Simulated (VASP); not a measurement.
Input of a VASP 6.6.1 run:

The input INCAR:

```
SYSTEM = Al
PREC = Accurate
ENCUT = 500
EDIFF = 1E-6
ISMEAR = 0
SIGMA = 0.05
LREAL = .False.
LASPH = .True.
NELM = 120
ALGO = Normal
ISIF = 2
LWAVE = .False.
LCHARG = .False.
GGA = CA
NBANDS = 8
GGA_COMPAT = .False.
```

The input KPOINTS:

```
regular mesh
0
Gamma
  18 18 18
  0 0 0
```

The input POSCAR:

```
Al
1.0
    0.0000000000      2.0085733155      2.0085733155
    2.0085733155      0.0000000000      2.0085733155
    2.0085733155      2.0085733155      0.0000000000
Al
1
Direct
    0.0000000000      0.0000000000      0.0000000000
```

Potentials or basis: VASP PAW LDA potentials, release 64 (Al).

Command:

```sh
$ cat potpaw_LDA.64/Al/POTCAR > POTCAR
$ mpirun -np 1 vasp_std > vasp.out
```

Task: What does it give for the band gap on the k mesh?

Result: Zero (an odd number of electrons rules out a gap without spin polarisation).

Task: Estimate the pressure.

Result: -1.8 GPa.

The LDA single point behind this took 10 s of wall time on one MPI rank of Intel Xeon 8481C. The host was shared with other jobs, which can slow a run.
